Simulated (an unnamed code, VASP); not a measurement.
Two plane-wave programs on Si2Br3

```
CELL_PARAMETERS angstrom
7.47258 0.00000 0.00000
-3.73629 6.47144 0.00000
0.00000 0.00000 3.64513
ATOMIC_POSITIONS crystal
Si 0.33333 0.66667 0.50000
Si 0.66667 0.33333 0.50000
Br 0.50000 0.00000 0.00000
Br 0.00000 0.50000 0.00000
Br 0.50000 0.50000 0.00000
```

Alike in both runs: functional PBE; k mesh 3 × 3 × 4; occupations gaussian, width 0.1 eV; no spin polarisation.

The unnamed code relaxed the structure, and its values are those at the end. VASP's run is a single point on that final structure, the one shown.

|  | VASP | unnamed code |
| --- | --- | --- |
| version | VASP 6.6.1 | unnamed code |
| potentials or method | VASP PAW PBE potentials, release 64 (Si, Br) | scalar-relativistic, plane waves, PAW |
| plane-wave cutoff (eV) | 520 | 420 |
| valence electrons in the cell | 29 | 29 |

|  | VASP | unnamed code | unnamed code less VASP |
| --- | --- | --- | --- |
| gap on the k mesh at the Fermi level (eV) | none | none | - |
| pressure (GPa) | 0.0 | 0.0 | 0.00 |

A gap of «none» marks a metal or a gap that the smearing closes.

The k mesh is coarse, so the values compare programs but aren't converged.

How long it took:

- unnamed code: 23 s of wall time on 1 thread of an Intel Xeon at 2.5 GHz (Skylake/Cascade Lake), started by `dft run input.yaml --threads 1 --pin off --max-ram 2560MiB --backend cpu --events-out ev --progress --plain --runs-dir out`.

Each run was timed once on a host shared with other jobs, which can slow it. The unnamed code's time covers its whole relaxation, of 4 steps. The unnamed code was a development build. These times show the scale of the cost.
